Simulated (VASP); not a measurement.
# Gd (P6_3/mmc) in VASP: settings compared

The runs below take Gd through single point, with PBE, PBEsol+D4.

Everything below comes from runs of VASP 6.6.1. Logs are shortened: lines on timing, memory, paths and dates and some standing lists are left out, and cuts for length are marked.

### 1 The cell of the first run

Symmetry: P6_3/mmc, No. 194, hexagonal system. Conventional cell: a = 3.636 Å, b = 3.636 Å, c = 5.783 Å, α = 90.00°, β = 90.00°, γ = 120.00°. Within 4.7 Å of Gd (site symmetry -6m2) lie 12 Gd at 3.57 to 3.64 Å.

### 2 Single point, PBE, non-collinear spin, typed start, spin-orbit coupling

INCAR reads:

```
SYSTEM = Gd
  ALGO = Normal
  EDIFF = 1E-6
  ENCUT = 520
  GGA = PE
  GGA_COMPAT = .FALSE.
  ISIF = 2
  ISMEAR = -1
  LASPH = .TRUE.
  LCHARG = .TRUE.
  LMAXMIX = 6
  LNONCOLLINEAR = .TRUE.
  LORBIT = 11
  LORBMOM = .TRUE.
  LREAL = .FALSE.
  LSORBIT = .TRUE.
  LVHAR = .TRUE.
  LWAVE = .FALSE.
  MAGMOM = 4.041 4.041 4.041 4.041 4.041 4.041
  NBANDS = 48
  NELM = 150
  PREC = Accurate
  SIGMA = 0.05
```

KPOINTS reads:

```
k-points
0
G
  6 6 4
  0 0 0
```

POSCAR reads:

```
Gd
1.0
    3.6360000000      0.0000000000      0.0000000000
   -1.8180000000      3.1488683682      0.0000000000
    0.0000000000      0.0000000000      5.7826000000
Gd
2
Direct
    0.6666666667      0.3333333333      0.7500000000
    0.3333333333      0.6666666667      0.2500000000
```

Potentials or basis: VASP PAW PBE potentials, release 64 (Gd).

Started as:

```console
cat potpaw_PBE.64/Gd/POTCAR > POTCAR
mpirun -np 1 vasp_ncl > vasp.out
```

OUTCAR:

```text
SYSTEM = Gd
   EDIFF = 1E-6
   ENCUT = 520
   GGA = PE
   ISIF = 2
   ISMEAR = -1
   LASPH = .TRUE.
   LNONCOLLINEAR = .TRUE.
   LORBIT = 11
   LREAL = .FALSE.
   LSORBIT = .TRUE.
   NELM = 150
   PREC = Accurate

 ion  position               nearest neighbor table
   1  0.667  0.333  0.750-
   2  0.333  0.667  0.250-

  LATTYP: Found a hexagonal cell.
 ALAT       =     3.6360000000
 C/A-ratio  =     1.5903740374

  Lattice vectors:

 A1 = (   3.6360000000,   0.0000000000,   0.0000000000)
 A2 = (  -1.8180000000,   3.1488683682,   0.0000000000)
 A3 = (   0.0000000000,   0.0000000000,   5.7826000000)

Analysis of symmetry for initial positions (statically):
=====================================================================
 Subroutine PRICEL returns:
 Original cell was already a primitive cell.

 Routine SETGRP: Setting up the symmetry group for a
 hexagonal supercell.

 Subroutine GETGRP returns: Found 24 space group operations
 (whereof 12 operations were pure point group operations)
 out of a pool of 24 trial point group operations.

The static configuration has the point symmetry D_3d.
 The point group associated with its full space group is D_6h.

Analysis of symmetry for dynamics (positions and initial velocities):
=====================================================================
 Subroutine PRICEL returns:
 Original cell was already a primitive cell.

 Routine SETGRP: Setting up the symmetry group for a
 hexagonal supercell.

 Subroutine GETGRP returns: Found 24 space group operations
 (whereof 12 operations were pure point group operations)
 out of a pool of 24 trial point group operations.

The dynamic configuration has the point symmetry D_3d.
 The point group associated with its full space group is D_6h.

Analysis of structural, dynamic, and magnetic symmetry:
=====================================================================
 Subroutine PRICEL returns:
 Original cell was already a primitive cell.

 Routine SETGRP: Setting up the symmetry group for a
 hexagonal supercell.

 Subroutine GETGRP returns: Found  2 space group operations
 (whereof  2 operations were pure point group operations)
 out of a pool of 24 trial point group operations.

[... 1402 lines left out ...]
 -----------------------------------------------------------------------------------
    total drift:                                0.000000     -0.000000      0.000000

  FREE ENERGIE OF THE ION-ELECTRON SYSTEM (eV)
  ---------------------------------------------------
  free  energy   TOTEN  =       -24.6827295164 eV

  energy  without entropy=      -24.6518646236  energy(sigma->0) =      -24.66729707

 orbital moment (x)

 # of ion     p       d       f       tot
 ------------------------------------------------
  1        -0.005  -0.012   0.063   0.046
  2        -0.005  -0.012   0.063   0.046
 ------------------------------------------------
           -0.011  -0.023   0.126   0.092

 orbital moment (y)

 # of ion     p       d       f       tot
 ------------------------------------------------
  1        -0.005  -0.012   0.063   0.046
  2        -0.005  -0.012   0.063   0.046
 ------------------------------------------------
           -0.011  -0.023   0.126   0.092

 orbital moment (z)

 # of ion     p       d       f       tot
 ------------------------------------------------
  1        -0.006  -0.012   0.063   0.045
  2        -0.006  -0.012   0.063   0.045
 ------------------------------------------------
           -0.011  -0.024   0.126   0.091

 Spin-Orbit-Coupling matrix elements

 Ion:    1  E_soc:     -1.2588118
 l=   1
     0.0000000    -0.1650128    -0.1647954
    -0.1650128     0.0000000    -0.1650127
    -0.1647954    -0.1650127     0.0000000
 l=   2
     0.0000000    -0.0003889     0.0000000    -0.0003909    -0.0016190
    -0.0003889     0.0000000    -0.0010741    -0.0003378    -0.0003889
     0.0000000    -0.0010741     0.0000000    -0.0010740     0.0000000
    -0.0003909    -0.0003378    -0.0010740     0.0000000    -0.0003908
    -0.0016190    -0.0003889     0.0000000    -0.0003908     0.0000000
 l=   3
     0.0000000    -0.0046834     0.0000000     0.0000000     0.0000000    -0.0046738    -0.0274796
    -0.0046834     0.0000000    -0.0076750     0.0000000    -0.0076618    -0.0123326    -0.0045945
     0.0000000    -0.0076750     0.0000000    -0.0184256    -0.0030330    -0.0076463     0.0000000
     0.0000000     0.0000000    -0.0184256     0.0000000    -0.0184564     0.0000000     0.0000000
     0.0000000    -0.0076618    -0.0030330    -0.0184564     0.0000000    -0.0076582     0.0000000
    -0.0046738    -0.0123326    -0.0076463     0.0000000    -0.0076582     0.0000000    -0.0046005
    -0.0274796    -0.0045945     0.0000000     0.0000000     0.0000000    -0.0046005     0.0000000

 Ion:    2  E_soc:     -1.2588118
 l=   1
     0.0000000    -0.1650128    -0.1647954
    -0.1650128     0.0000000    -0.1650127
    -0.1647954    -0.1650127     0.0000000
 l=   2
     0.0000000    -0.0003889     0.0000000    -0.0003909    -0.0016190
    -0.0003889     0.0000000    -0.0010741    -0.0003378    -0.0003889
     0.0000000    -0.0010741     0.0000000    -0.0010740     0.0000000
    -0.0003909    -0.0003378    -0.0010740     0.0000000    -0.0003908
    -0.0016190    -0.0003889     0.0000000    -0.0003908     0.0000000
 l=   3
     0.0000000    -0.0046834     0.0000000     0.0000000     0.0000000    -0.0046738    -0.0274796
    -0.0046834     0.0000000    -0.0076750     0.0000000    -0.0076618    -0.0123326    -0.0045945
     0.0000000    -0.0076750     0.0000000    -0.0184256    -0.0030330    -0.0076463     0.0000000
     0.0000000     0.0000000    -0.0184256     0.0000000    -0.0184564     0.0000000     0.0000000
     0.0000000    -0.0076618    -0.0030330    -0.0184564     0.0000000    -0.0076582     0.0000000
    -0.0046738    -0.0123326    -0.0076463     0.0000000    -0.0076582     0.0000000    -0.0046005
    -0.0274796    -0.0045945     0.0000000     0.0000000     0.0000000    -0.0046005     0.0000000

 total charge

# of ion       s       p       d       f       tot
--------------------------------------------------
    1        2.073   5.586   0.572   6.987  15.219
    2        2.073   5.586   0.572   6.987  15.219
--------------------------------------------------
tot          4.145  11.173   1.145  13.975  30.438

 magnetization (x)

# of ion       s       p       d       f       tot
--------------------------------------------------
    1        0.003  -0.027   0.135   3.908   4.019
    2        0.003  -0.027   0.135   3.908   4.019
--------------------------------------------------
tot          0.005  -0.053   0.270   7.815   8.037

 magnetization (y)

# of ion       s       p       d       f       tot
--------------------------------------------------
    1        0.003  -0.027   0.135   3.900   4.010
    2        0.003  -0.027   0.135   3.900   4.010
--------------------------------------------------
tot          0.005  -0.053   0.270   7.799   8.021

 magnetization (z)

# of ion       s       p       d       f       tot
--------------------------------------------------
    1        0.003  -0.027   0.135   3.920   4.031
    2        0.003  -0.027   0.135   3.920   4.031
--------------------------------------------------
tot          0.005  -0.053   0.270   7.840   8.062
```

OSZICAR:

```text
N       E                     dE             d eps       ncg     rms          rms(c)
DAV:   1     0.414682007914E+03    0.41468E+03   -0.96263E+03  9608   0.720E+03
DAV:   2     0.149858577323E+03   -0.26482E+03   -0.22691E+03 11864   0.926E+02
[... 27 lines left out ...]
DAV:  30    -0.246827294132E+02    0.37042E-05   -0.28145E-05 14400   0.622E-02    0.203E+00
DAV:  31    -0.246827228085E+02    0.66047E-05   -0.18549E-05 12608   0.550E-02    0.136E+00
DAV:  32    -0.246827246300E+02   -0.18215E-05   -0.19173E-05 13088   0.809E-02    0.612E-01
DAV:  33    -0.246827273985E+02   -0.27686E-05   -0.10502E-05 12512   0.400E-02    0.226E-01
DAV:  34    -0.246827295932E+02   -0.21947E-05   -0.31654E-06  8792   0.362E-02    0.115E-01
DAV:  35    -0.246827295164E+02    0.76840E-07   -0.13890E-06  7704   0.245E-02
   1 F= -.24682730E+02 E0= -.24667297E+02  d E =-.308649E-01  mag=     8.8167     8.7986     8.8422
```

It took 36 min on 1 thread of Intel Xeon Platinum 8488C (Sapphire Rapids), shared host; peak memory 0.58 GiB.

What came out:

- Free energy: -24.6827 eV
- Pressure: 0.5 GPa
- Net moment: 15.28 μB per cell
- Valence electrons inside the program's atomic spheres: Gd 15.22

Stress tensor (GPa, compression positive):
```
0.34 0.01 0.01
0.01 0.34 0.01
0.01 0.01 0.74
```

Moments on the atoms (μB; x, y, z):
```
Gd  4.02 4.01 4.03
Gd  4.02 4.01 4.03
```

 The state reached can hang on the start; a lower one may exist.

[end of part 1 of 2]
